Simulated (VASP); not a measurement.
# Be3ZnSe in VASP: a series of runs, part 3 of 3

VASP 6.6.1. The steps go on from the part before.

## (5) Relaxation of cell and atoms, PBE

This run uses another cell than the first one, of 12.79 Å³/atom.

Contents of INCAR:

```
  PREC = Accurate
  ENCUT = 600
  EDIFF = 1E-7
  ISMEAR = 0
  SIGMA = 0.2
  LREAL = False
  LASPH = True
  NELM = 120
  ALGO = Normal
  ISIF = 3
  LWAVE = False
  LCHARG = False
  GGA = PE
  IBRION = 2
  NSW = 36
  EDIFFG = -0.08
  GGA_COMPAT = False
  NELMIN = 4
```

Contents of KPOINTS:

```
Automatic mesh
0
Gamma
  5 5 3
```

Contents of POSCAR:

```
Be3ZnSe
1.0
    3.3366887700      0.0000000000      0.0000000000
    0.0000000000      3.3366887700      0.0000000000
    0.0000000000      0.0000000000      5.7427519200
Be Zn Se
3 1 1
Direct
    0.0000000000      0.0000000000      0.7498434500
    0.0000000000      0.0000000000      0.2501565500
    0.0000000000      0.0000000000      0.5000000000
    0.5000000000      0.5000000000      0.5000000000
    0.0000000000      0.0000000000      0.0000000000
```

Potentials or basis: VASP PAW PBE potentials, release 64 (Be, Zn, Se).

Command:

```
$ cat potpaw_PBE.64/Be/POTCAR potpaw_PBE.64/Zn/POTCAR potpaw_PBE.64/Se/POTCAR > POTCAR
$ mpirun -np 1 vasp_std > vasp.out
```

OUTCAR:

```text
PREC = Accurate
   ENCUT = 600
   EDIFF = 1E-7
   ISMEAR = 0
   LREAL = False
   LASPH = True
   NELM = 120
   ISIF = 3
   GGA = PE
   IBRION = 2
   NSW = 36
   EDIFFG = -0.08
   NELMIN = 4

 ion  position               nearest neighbor table
   1  0.000  0.000  0.750-   3 1.43   5 1.44
   2  0.000  0.000  0.250-   3 1.43   5 1.44
   3  0.000  0.000  0.500-   1 1.43   2 1.43   4 2.36   4 2.36   4 2.36   4 2.36
   4  0.500  0.500  0.500-   3 2.36   3 2.36   3 2.36   3 2.36
   5  0.000  0.000  0.000-   1 1.44   2 1.44

  LATTYP: Found a simple tetragonal cell.
 ALAT       =     3.3366887700
 C/A-ratio  =     1.7210930704

  Lattice vectors:

 A1 = (   3.3366887700,   0.0000000000,   0.0000000000)
 A2 = (   0.0000000000,   3.3366887700,   0.0000000000)
 A3 = (   0.0000000000,   0.0000000000,   5.7427519200)

Analysis of symmetry for initial positions (statically):
=====================================================================
 Subroutine PRICEL returns:
 Original cell was already a primitive cell.

 Routine SETGRP: Setting up the symmetry group for a
 simple tetragonal supercell.

 Subroutine GETGRP returns: Found 16 space group operations
 (whereof 16 operations were pure point group operations)
 out of a pool of 16 trial point group operations.

The static configuration has the point symmetry D_4h.

Analysis of symmetry for dynamics (positions and initial velocities):
=====================================================================
 Subroutine PRICEL returns:
 Original cell was already a primitive cell.

 Routine SETGRP: Setting up the symmetry group for a
 simple tetragonal supercell.

 Subroutine GETGRP returns: Found 16 space group operations
 (whereof 16 operations were pure point group operations)
 out of a pool of 16 trial point group operations.

The dynamic configuration has the point symmetry D_4h.

 Subroutine INISYM returns: Found 16 space group operations
 (whereof 16 operations are pure point group operations),
 and found     1 'primitive' translations

----------------------------------------------------------------------------------------

                                     Primitive cell

  volume of cell :      63.9369

  direct lattice vectors                    reciprocal lattice vectors
     3.336688770  0.000000000  0.000000000     0.299698314  0.000000000  0.000000000
     0.000000000  3.336688770  0.000000000     0.000000000  0.299698314  0.000000000
     0.000000000  0.000000000  5.742751920     0.000000000  0.000000000  0.174132544

  length of vectors
     3.336688770  3.336688770  5.742751920     0.299698314  0.299698314  0.174132544

  position of ions in fractional coordinates (direct lattice)
     0.000000000  0.000000000  0.749843450
     0.000000000  0.000000000  0.250156550
     0.000000000  0.000000000  0.500000000
     0.500000000  0.500000000  0.500000000
     0.000000000  0.000000000  0.000000000

  ion indices of the primitive-cell ions
   primitive index   ion index
                 1           1
                 2           2
                 3           3
                 4           4
                 5           5

----------------------------------------------------------------------------------------

 KPOINTS: Automatic mesh

Automatic generation of k-mesh.
 Grid dimensions read from file:
 generate k-points for:    5    5    3

 Generating k-lattice:

  Cartesian coordinates                     Fractional coordinates (reciprocal lattice)
     0.059939663  0.000000000  0.000000000     0.200000000  0.000000000  0.000000000
     0.000000000  0.059939663  0.000000000     0.000000000  0.200000000  0.000000000
     0.000000000  0.000000000  0.058044181     0.000000000  0.000000000  0.333333333

  Length of vectors
     0.059939663  0.059939663  0.058044181

  Shift w.r.t. Gamma in fractional coordinates (k-lattice)
     0.000000000  0.000000000  0.000000000

 Subroutine IBZKPT returns following result:
 ===========================================

 Found     12 irreducible k-points:

 Following reciprocal coordinates:
            Coordinates               Weight
  0.000000  0.000000  0.000000      1.000000
  0.200000  0.000000  0.000000      4.000000
  0.400000  0.000000  0.000000      4.000000
  0.200000  0.200000  0.000000      4.000000
  0.400000  0.200000  0.000000      8.000000
  0.400000  0.400000  0.000000      4.000000
  0.000000  0.000000  0.333333      2.000000
  0.200000  0.000000  0.333333      8.000000
  0.400000  0.000000  0.333333      8.000000
  0.200000  0.200000  0.333333      8.000000
  0.400000  0.200000  0.333333     16.000000
  0.400000  0.400000  0.333333      8.000000
   k-points           NKPTS =     12   k-points in BZ     NKDIM =     12   number of bands    NBANDS=     16
   number of dos      NEDOS =    301   number of ions     NIONS =      5
   total plane-waves  NPLWV =  37632
   dimension x,y,z NGX =    28 NGY =   28 NGZ =   48
   dimension x,y,z NGXF=    56 NGYF=   56 NGZF=   96
   ions per type =               3   1   1
   NGX,Y,Z   is equivalent  to a cutoff of  13.95, 13.95, 13.90 a.u.
   NGXF,Y,Z  is equivalent  to a cutoff of  27.90, 27.90, 27.79 a.u.
 SYSTEM =  unknown system
   PREC   = accura    normal or accurate (medium, high low for compatibility)
   ISTART =      0    job   : 0-new  1-cont  2-samecut
   ICHARG =      2    charge: 1-file 2-atom 10-const
   ISPIN  =      1    spin polarized calculation?
   LNONCOLLINEAR =      F non collinear calculations
   LSORBIT =      F    spin-orbit coupling
   LASPH  =      T    aspherical Exc in radial PAW
   ENCUT  =  600.0 eV  44.10 Ry    6.64 a.u.   6.66  6.66 11.47*2*pi/ulx,y,z
   NELM   =    120;   NELMIN=  4; NELMDL= -5     # of ELM steps
   EDIFF  = 0.1E-06   stopping-criterion for ELM
   LREAL  =      F    real-space projection
   EDIFFG = -.8E-01   stopping-criterion for IOM
   NSW    =     36    number of steps for IOM
   IBRION =      2    ionic relax: 0-MD 1-quasi-New 2-CG
   NFREE  =      1    steps in history (QN), initial steepest desc. (CG)
   ISIF   =      3    stress and relaxation
   ISYM   =      2    0-nonsym 1-usesym 2-fastsym
   POTIM  = 0.5000    time-step for ionic-motion
   TEBEG  =    0.0;   TEEND  =   0.0 temperature during run
   PSTRESS=    0.0 pullay stress
   NELECT =      24.0000    total number of electrons
   NUPDOWN=      -1.0000    fix difference up-down
   EMIN   =  10.00;   EMAX   =-10.00  energy-range for DOS
   EFERMI =   0.00;   METHOD = LEGACY
   ISMEAR =     0;   SIGMA  =   0.20  broadening in eV -4-tet -1-fermi 0-gaus
   EFERMI_NEDOS =   21; number of points for ismear=-14 and -15
   IALGO  =     38    algorithm
   IMIX   =      4    mixing-type and parameters
     AMIX     =   0.40;   BMIX     =  1.00
     AMIX_MAG =   1.60;   BMIX_MAG =  1.00
  volume/ion in A,a.u.               =      12.79        86.29
  Fermi-wavevector in a.u.,A,eV,Ry     =   1.180941  2.231654 18.974970  1.394621
  Thomas-Fermi vector in A             =   2.317224
   LORBIT       =      0    0 simple, 1 ext, 2 COOP (PROOUT), +10 PAW based schemes
   GGA     = PE    functional components
   LHFCALC =     F    Hartree Fock is set to
   AEXX    =    0.0000 exact exchange contribution
   IVDW    =     0    specifies the selected vdW correction
   LEPSILON=     F    determine dielectric tensor
   LRPA    =     F    only Hartree local field effects (RPA)
 conjugate gradient relaxation of ions
 non-spin polarized calculation
 Gauss-broadening in eV      SIGMA  =   0.20
  energy-cutoff  :      600.00
  volume of cell :       63.94
 maximum number of plane-waves:      2144
 NGX is ok and might be reduce to    28

--------------------------------------- Ionic step        1  -------------------------------------------

 number of electron      23.9999990 magnetization

 Free energy of the ion-electron system (eV)
  ---------------------------------------------------
  ext. energy  EPLUGINS =         0.00000000
  ---------------------------------------------------
  free energy    TOTEN  =         2.39968047 eV

  energy without entropy =        2.43063767  energy(sigma->0) =        2.41515907

------------------------ aborting loop because EDIFF is reached ----------------------------------------

  FORCE on cell =-STRESS in cart. coord.  units (eV):
  Direction    XX          YY          ZZ          XY          YZ          ZX
  --------------------------------------------------------------------------------------
  -------------------------------------------------------------------------------------
  Total       -0.2753086     -0.2753086    111.9821236      0.0000000      0.0000000      0.0000000
  in kB       -6.8988851     -6.8988851   2806.1302554      0.0000000      0.0000000      0.0000000
  external PRESSURE =     930.7774950 kB  Pullay stress =       0.0000000 kB
[... 794 lines left out ...]
      3      -4.2598      2.00000
      4      -4.1996      2.00000
      5      -3.9000      2.00000
      6      -3.8955      2.00000
[... 8 lines left out ...]
     15       5.6450      0.00000
     16       6.4573      0.00000

[... ionic steps 4 to 28 ...]

--------------------------------------- Ionic step       29  -------------------------------------------

 number of electron      23.9999991 magnetization

------------------------ aborting loop because EDIFF is reached ----------------------------------------
[... 73 lines left out ...]
--------------------------------------- Ionic step       31  -------------------------------------------

 number of electron      24.0000012 magnetization

 Free energy of the ion-electron system (eV)
  ---------------------------------------------------
  ext. energy  EPLUGINS =         0.00000000
  ---------------------------------------------------
  free energy    TOTEN  =       -12.55362027 eV

  energy without entropy =      -12.50233264  energy(sigma->0) =      -12.52797645

 E-fermi :   2.4913     XC(G=0):  -8.9784

 val. band max:        2.4062790253   @ k =   0.4000   0.2000   0.0000
 cond. band min:       2.6396828446   @ k =   0.4000   0.0000   0.3333
 fundamental gap:      0.2334038193
 Fermi energy:         2.4913431459
[... 258 lines left out ...]
  FREE ENERGIE OF THE ION-ELECTRON SYSTEM (eV)
  ---------------------------------------------------
  free  energy   TOTEN  =       -12.5536202676 eV

  energy  without entropy=      -12.5023326383  energy(sigma->0) =      -12.52797645

 reached required accuracy - stopping structural energy minimisation
```

CONTCAR:

```text
Be3ZnSe
   1.00000000000000
     3.3185594573316539   -0.0000000000000000    0.0000000000000000
    -0.0000000000000000    3.3185594573316539    0.0000000000000000
     0.0000000000000000   -0.0000000000000000    8.0077802275152123
  Be              Zn              Se
     3     1     1
Direct
     1.0000000000000000    0.0000000000000000    0.7471894772533859
     0.0000000000000000    0.0000000000000000    0.2528105227466141
     1.0000000000000000    0.0000000000000000    0.5000000000000000
     0.5000000000000000    0.5000000000000000    0.5000000000000000
     1.0000000000000000    0.0000000000000000    0.0000000000000000

  0.00000000E+00  0.00000000E+00  0.00000000E+00
  0.00000000E+00  0.00000000E+00  0.00000000E+00
  0.00000000E+00  0.00000000E+00  0.00000000E+00
  0.00000000E+00  0.00000000E+00  0.00000000E+00
  0.00000000E+00  0.00000000E+00  0.00000000E+00
```

Wall time 7.8 min (1 thread of Intel Xeon 8481C, shared host); peak memory 0.21 GiB.

What came out:

* Free energy: -12.5536 eV
* Relaxed volume: 17.64 Å³/atom
* Relaxed cell: a = 3.319 Å, b = 3.319 Å, c = 8.008 Å, α = 90.00°, β = 90.00°, γ = 90.00°
* Space group after relaxing (to 0.1 Å): P4/mmm (No. 123)
* Pressure after relaxing: 0.2 GPa
* Band gap on the k mesh: zero (bands 12 and 13 overlap by 2.85 eV)

Stress tensor (GPa, compression positive):
```
 0.68  0.00  0.00
 0.00  0.68  0.00
 0.00  0.00 -0.63
```

Final structure:
```xyz
5
Lattice="3.3186 0.0000 0.0000 0.0000 3.3186 0.0000 0.0000 0.0000 8.0078" Properties=species:S:1:pos:R:3 pbc="T T T"
Be    3.3186    0.0000    5.9833
Be    0.0000    0.0000    2.0245
Be    3.3186    0.0000    4.0039
Zn    1.6593    1.6593    4.0039
Se    3.3186    0.0000    0.0000
```

Caveat: the k points lie up to 0.38 Å⁻¹ apart in the final cell, too coarse for converged energies and pressures of a metal; the volume moved by over 15 % at a fixed basis, so the end points are rough.

## (6) The runs side by side

| task | cell | k mesh | gap on the mesh (eV) | pressure (GPa) | relaxed volume (Å³/atom) | largest force (eV/Å) |
| --- | --- | --- | --- | --- | --- | --- |
| single point | a = 3.481, b = 3.481, c = 6.424 Å, 5 atoms, atomic positions A | 4 × 4 × 3 | none | 0.3 | - | 0.01 |
| relaxation of cell and atoms | relaxed from a = 3.445, b = 3.445, c = 6.146 Å, 5 atoms, atomic positions B | 5 × 5 × 3 | none | 0.1 | 13.73 | 0.05 |
| single point | a = 3.637, b = 3.637, c = 8.381 Å, angles 90.0, 90.0, 91.4°, 5 atoms, atomic positions C | 5 × 5 × 3 | none | 0.3 | - | 0.01 |
| relaxation of cell and atoms | relaxed from a = 3.337, b = 3.337, c = 5.743 Å, 5 atoms, atomic positions D | 5 × 5 × 3 | none | 0.2 | 17.64 | - |

Alike in all rows: level PBE; potentials or basis VASP PAW PBE potentials, release 64 (Be, Zn, Se); no spin polarisation; cutoff (eV) 600; smearing gaussian 0.2 eV.

Caveats: some runs use coarse meshes; the relaxation stopped at a loose force limit of 0.08 eV/Å, so its end isn't a converged minimum (at least some runs); the volume moved by over 15 % at a fixed basis, so the end points are rough (at least some runs).

Total energies depend on the potentials used, so only differences within one code and one set of settings carry meaning.

The gap in the log of VASP goes by the Fermi energy; the results here count the filled bands.